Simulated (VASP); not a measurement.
# Ni2B2Se3N3 (I4/mmm) in VASP: single point with PBE

Aim: the single point of Ni2B2Se3N3 with PBE.

Everything below comes from runs of VASP 6.6.1. Logs are shortened: lines on timing, memory, paths and dates and some standing lists are left out, and cuts for length are marked.

### 1 The cell of the first run

It takes space group I4/mmm (No. 139, tetragonal). The conventional cell has a = 3.596 Å, b = 3.596 Å, c = 19.826 Å, α = 90.00°, β = 90.00°, γ = 90.00°. Se (site symmetry 4mm) has 5 N at 2.54 to 2.57 Å and 5 B at 2.84 to 3.51 Å and 4 Ni at 2.99 Å and 8 Se at 3.60 to 3.61 Å within 3.7 Å. Se (site symmetry 4/mmm) has 6 N at 2.46 to 2.54 Å within 3.3 Å. Ni (site symmetry -4m2) has 4 B at 2.12 Å and 4 Ni at 2.54 Å within 2.8 Å. Within 1.8 Å of N (site symmetry 4mm) lie 1 B at 1.38 Å. Within 3.4 Å of N (site symmetry 4/mmm) lie 6 Se at 2.54 to 2.57 Å. Within 1.8 Å of B (site symmetry 4mm) lie 1 N at 1.38 Å.

### 2 Single point, PBE

INCAR

```
SYSTEM = Ni2B2Se3N3
PREC     = Accurate       ! precision mode
ENCUT    = 520            ! plane-wave cutoff, eV
EDIFF    = 1E-6           ! SCF threshold, eV
ISMEAR   = -1             ! smearing method
SIGMA    = 0.1            ! smearing width, eV
LREAL    = .False.        ! projectors in reciprocal space
LASPH    = .True.         ! aspherical terms in the spheres
NELM     = 80             ! most SCF steps
ALGO     = Normal         ! electronic algorithm
ISIF     = 2              ! what is computed and relaxed
LWAVE    = .False.        ! write WAVECAR
LCHARG   = .True.         ! write CHGCAR
GGA      = PE             ! functional
LELF     = .True.         ! ELF
LVHAR    = .True.       
NBANDS   = 40             ! bands
```

KPOINTS

```
Automatic mesh
0
Gamma
  8 8 8
  0 0 0
```

POSCAR

```
Ni2B2Se3N3
1.0
    0.0000000000      3.5958740000      0.0000000000
    3.5958740000      0.0000000000      0.0000000000
    1.7979370000      1.7979370000     -9.9128790000
Se Ni N B
3 2 3 2
Direct
    0.3705400000      0.3705400000      0.2589200000
    0.6294600000      0.6294600000      0.7410800000
    0.0000000000      0.0000000000      0.0000000000
    0.2500000000      0.7500000000      0.5000000000
    0.7500000000      0.2500000000      0.5000000000
    0.1242000000      0.1242000000      0.7516000000
    0.8758000000      0.8758000000      0.2484000000
    0.5000000000      0.5000000000      0.0000000000
    0.1937000000      0.1937000000      0.6126000000
    0.8063000000      0.8063000000      0.3874000000
```

Potentials or basis: VASP PAW PBE potentials, release 64 (Se, Ni, N, B).

Command:

```sh
$ cat potpaw_PBE.64/Se/POTCAR potpaw_PBE.64/Ni/POTCAR potpaw_PBE.64/N/POTCAR potpaw_PBE.64/B/POTCAR > POTCAR
$ mpirun -np 1 vasp_std > vasp.out
```

OUTCAR:

```text
SYSTEM = Ni2B2Se3N3
   PREC = Accurate
   ENCUT = 520
   EDIFF = 1E-6
   ISMEAR = -1
   LREAL = .False.
   LASPH = .True.
   NELM = 80
   ISIF = 2
   GGA = PE

 ion  position               nearest neighbor table
   1  0.371  0.371  0.259-
   2  0.629  0.629  0.741-
   3  0.000  0.000  0.000-
   4  0.250  0.750  0.500-  10 2.12   9 2.12  10 2.12   9 2.12   5 2.54   5 2.54   5 2.54   5 2.54

   5  0.750  0.250  0.500-  10 2.12   9 2.12  10 2.12   9 2.12   4 2.54   4 2.54   4 2.54   4 2.54

   6  0.124  0.124  0.752-   9 1.38
   7  0.876  0.876  0.248-  10 1.38
   8  0.500  0.500  0.000-
   9  0.194  0.194  0.613-   6 1.38   4 2.12   5 2.12   5 2.12   4 2.12
  10  0.806  0.806  0.387-   7 1.38   5 2.12   4 2.12   5 2.12   4 2.12

  LATTYP: Found a body centered tetragonal cell.
 ALAT       =     3.5958740000
 C/A-ratio  =     5.5134740539

  Lattice vectors:

 A1 = (  -1.7979370000,   1.7979370000,   9.9128790000)
 A2 = (   1.7979370000,  -1.7979370000,   9.9128790000)
 A3 = (   1.7979370000,   1.7979370000,  -9.9128790000)

Analysis of symmetry for initial positions (statically):
=====================================================================
 Subroutine PRICEL returns:
 Original cell was already a primitive cell.

 Routine SETGRP: Setting up the symmetry group for a
 body centered tetragonal supercell.

 Subroutine GETGRP returns: Found 16 space group operations
 (whereof 16 operations were pure point group operations)
 out of a pool of 16 trial point group operations.

The static configuration has the point symmetry D_4h.

Analysis of symmetry for dynamics (positions and initial velocities):
=====================================================================
 Subroutine PRICEL returns:
 Original cell was already a primitive cell.

 Routine SETGRP: Setting up the symmetry group for a
 body centered tetragonal supercell.

 Subroutine GETGRP returns: Found 16 space group operations
 (whereof 16 operations were pure point group operations)
 out of a pool of 16 trial point group operations.

The dynamic configuration has the point symmetry D_4h.

 Subroutine INISYM returns: Found 16 space group operations
 (whereof 16 operations are pure point group operations),
 and found     1 'primitive' translations

[... 104 lines left out ...]
   ISPIN  =      1    spin polarized calculation?
   LNONCOLLINEAR =      F non collinear calculations
   LSORBIT =      F    spin-orbit coupling
   LASPH  =      T    aspherical Exc in radial PAW
   ENCUT  =  520.0 eV  38.22 Ry    6.18 a.u.   6.69  6.69 19.03*2*pi/ulx,y,z
   NELM   =     80;   NELMIN=  2; NELMDL= -5     # of ELM steps
   EDIFF  = 0.1E-05   stopping-criterion for ELM
   LREAL  =      F    real-space projection
   EDIFFG = 0.1E-04   stopping-criterion for IOM
   NSW    =      0    number of steps for IOM
   IBRION =     -1    ionic relax: 0-MD 1-quasi-New 2-CG
   NFREE  =      0    steps in history (QN), initial steepest desc. (CG)
   ISIF   =      2    stress and relaxation
   ISYM   =      2    0-nonsym 1-usesym 2-fastsym
   POTIM  = 0.5000    time-step for ionic-motion
   TEBEG  =    0.0;   TEEND  =   0.0 temperature during run
   PSTRESS=    0.0 pullay stress
   NELECT =      59.0000    total number of electrons
   NUPDOWN=      -1.0000    fix difference up-down
   EMIN   =  10.00;   EMAX   =-10.00  energy-range for DOS
   EFERMI =   0.00;   METHOD = LEGACY
   ISMEAR =    -1;   SIGMA  =   0.10  broadening in eV -4-tet -1-fermi 0-gaus
   EFERMI_NEDOS =   21; number of points for ismear=-14 and -15
   IALGO  =     38    algorithm
   IMIX   =      4    mixing-type and parameters
     AMIX     =   0.40;   BMIX     =  1.00
     AMIX_MAG =   1.60;   BMIX_MAG =  1.00
  volume/ion in A,a.u.               =      12.82        86.50
  Fermi-wavevector in a.u.,A,eV,Ry     =   1.264026  2.388662 21.738860  1.597761
  Thomas-Fermi vector in A             =   2.397352
   LORBIT       =      0    0 simple, 1 ext, 2 COOP (PROOUT), +10 PAW based schemes
   GGA     = PE    functional components
[... 5 lines left out ...]
 non-spin polarized calculation
  energy-cutoff  :      520.00
  volume of cell :      128.18
 maximum number of plane-waves:      3474
   NGX = 13   NGY = 13   NGZ = 39

 number of electron      58.9999995 magnetization

 Free energy of the ion-electron system (eV)
  ---------------------------------------------------
  ext. energy  EPLUGINS =         0.00000000
  ---------------------------------------------------
  free energy    TOTEN  =       -50.56986464 eV

  energy without entropy =      -50.39251706  energy(sigma->0) =      -50.48119085

 E-fermi :   5.8092     XC(G=0): -11.1145

 val. band max:        5.8036807934   @ k =  -0.2500   0.0000   0.2500
 cond. band min:       5.8124257142   @ k =  -0.1250   0.5000   0.1250
 fundamental gap:      0.0087449208
 Fermi energy:         5.8092331059

 k-point     1 :       0.0000    0.0000    0.0000
  band No.  band energies     occupation
      1     -11.5558      2.00000
      2     -11.3210      2.00000
      3      -9.4278      2.00000
      4      -6.3869      2.00000
      5      -6.2596      2.00000
      6      -4.8482      2.00000
[... 1021 lines left out ...]
     39       9.4695      0.00000
     40      10.4184      0.00000

 [... further k-points ...]
[... 5 lines left out ...]
  --------------------------------------------------------------------------------------
  -------------------------------------------------------------------------------------
  Total       -5.4642107     -5.4642107     -2.4463090      0.0000000     -0.0000000     -0.0000000
  in kB      -68.3013496    -68.3013496    -30.5782874      0.0000000     -0.0000000     -0.0000000
  external PRESSURE =     -55.7269955 kB  Pullay stress =       0.0000000 kB

 VOLUME and BASIS-vectors are now :
 -----------------------------------------------------------------------------
  energy-cutoff  :      520.00
  volume of cell :      128.18
      direct lattice vectors                 reciprocal lattice vectors
     0.000000000  3.595874000  0.000000000     0.000000000  0.278096507  0.050439433
     3.595874000  0.000000000  0.000000000     0.278096507  0.000000000  0.050439433
     1.797937000  1.797937000 -9.912879000     0.000000000  0.000000000 -0.100878867

 POSITION                                       TOTAL-FORCE (eV/Angst)
 -----------------------------------------------------------------------------------
      1.79794      1.79794     -2.56664        -0.000000     -0.000000      0.217402
      3.59587      3.59587     -7.34624         0.000000      0.000000     -0.217402
      0.00000      0.00000      0.00000        -0.000000      0.000000     -0.000000
      3.59587      1.79794     -4.95644        -0.000000     -0.000000     -0.000000
      1.79794      3.59587     -4.95644         0.000000      0.000000     -0.000000
      1.79794      1.79794     -7.45052        -0.000000     -0.000000     -2.175325
      3.59587      3.59587     -2.46236         0.000000      0.000000      2.175325
      1.79794      1.79794      0.00000        -0.000000      0.000000     -0.000000
      1.79794      1.79794     -6.07263         0.000000      0.000000      1.289648
      3.59587      3.59587     -3.84025        -0.000000     -0.000000     -1.289648
 -----------------------------------------------------------------------------------
    total drift:                                0.000000      0.000000      0.000000

  FREE ENERGIE OF THE ION-ELECTRON SYSTEM (eV)
  ---------------------------------------------------
  free  energy   TOTEN  =       -50.5698646364 eV

  energy  without entropy=      -50.3925170644  energy(sigma->0) =      -50.48119085
```

OSZICAR:

```text
N       E                     dE             d eps       ncg     rms          rms(c)
DAV:   1     0.463908543232E+03    0.46391E+03   -0.26097E+04  4720   0.151E+03
DAV:   2     0.214134699604E+01   -0.46177E+03   -0.43557E+03  5088   0.363E+02
DAV:   3    -0.576449644197E+02   -0.59786E+02   -0.54758E+02  5704   0.134E+02
DAV:   4    -0.608848161527E+02   -0.32399E+01   -0.31270E+01  5104   0.323E+01
DAV:   5    -0.609900819093E+02   -0.10527E+00   -0.10454E+00  5592   0.588E+00    0.302E+01
DAV:   6    -0.874835126302E+02   -0.26493E+02   -0.22599E+02  6192   0.222E+02    0.647E+01
DAV:   7    -0.583341078741E+02    0.29149E+02   -0.45977E+01  6000   0.994E+01    0.252E+01
DAV:   8    -0.503775535192E+02    0.79566E+01   -0.31374E+01  6688   0.944E+01    0.736E+00
DAV:   9    -0.506026371946E+02   -0.22508E+00   -0.76002E+00  5800   0.182E+01    0.369E+00
DAV:  10    -0.505880377922E+02    0.14599E-01   -0.44086E-01  6368   0.485E+00    0.166E+00
DAV:  11    -0.505770223025E+02    0.11015E-01   -0.12803E-01  6680   0.400E+00    0.892E-01
DAV:  12    -0.505714319297E+02    0.55904E-02   -0.35367E-02  6912   0.174E+00    0.546E-01
DAV:  13    -0.505703110930E+02    0.11208E-02   -0.68919E-03  6280   0.608E-01    0.333E-01
DAV:  14    -0.505700120304E+02    0.29906E-03   -0.10385E-03  6600   0.280E-01    0.177E-01
DAV:  15    -0.505698614640E+02    0.15057E-03   -0.52608E-04  6752   0.291E-01    0.282E-02
DAV:  16    -0.505698645889E+02   -0.31249E-05   -0.97862E-05  5664   0.539E-02    0.153E-02
DAV:  17    -0.505698646364E+02   -0.47484E-07   -0.53960E-06  4952   0.144E-02
   1 F= -.50569865E+02 E0= -.50481191E+02  d E =-.177348E+00
```

stdout:

```text
POSCAR found type information on POSCAR SeNiN B
 POSCAR found :  4 types and      10 ions
 scaLAPACK will be used
 LDA part: xc-table for (Slater+PW92), standard interpolation
 POSCAR, INCAR and KPOINTS ok, starting setup
 FFT: planning ... GRIDC
 FFT: planning ... GRID_SOFT
 FFT: planning ... GRID
 WAVECAR not read
 entering main loop
```

Wall time 4.1 min (1 thread of AMD EPYC 7R13 (Zen 3), shared host); peak memory 0.39 GiB.

What came out:

```
Free energy            : -50.5699 eV
Pressure               : -5.6 GPa
Largest force          : 2.175 eV/Å
Band gap on the k mesh : zero (an odd number of electrons rules out a gap without spin polarisation)
```

Forces in eV/Å, atoms in the order of the input:
```
Se   0.000  0.000  0.217
Se   0.000  0.000 -0.217
Se   0.000  0.000  0.000
Ni   0.000  0.000  0.000
Ni   0.000  0.000  0.000
N    0.000  0.000 -2.175
N    0.000  0.000  2.175
N    0.000  0.000  0.000
B    0.000  0.000  1.290
B    0.000  0.000 -1.290
```

Stress tensor (GPa, compression positive):
```
-6.83  0.00  0.00
 0.00 -6.83  0.00
 0.00  0.00 -3.06
```

Caveat: the cell stands under tension; the run has no spin polarisation; forces of over 1 eV/Å act on the atoms, so gaps and moduli don't describe the material at rest.
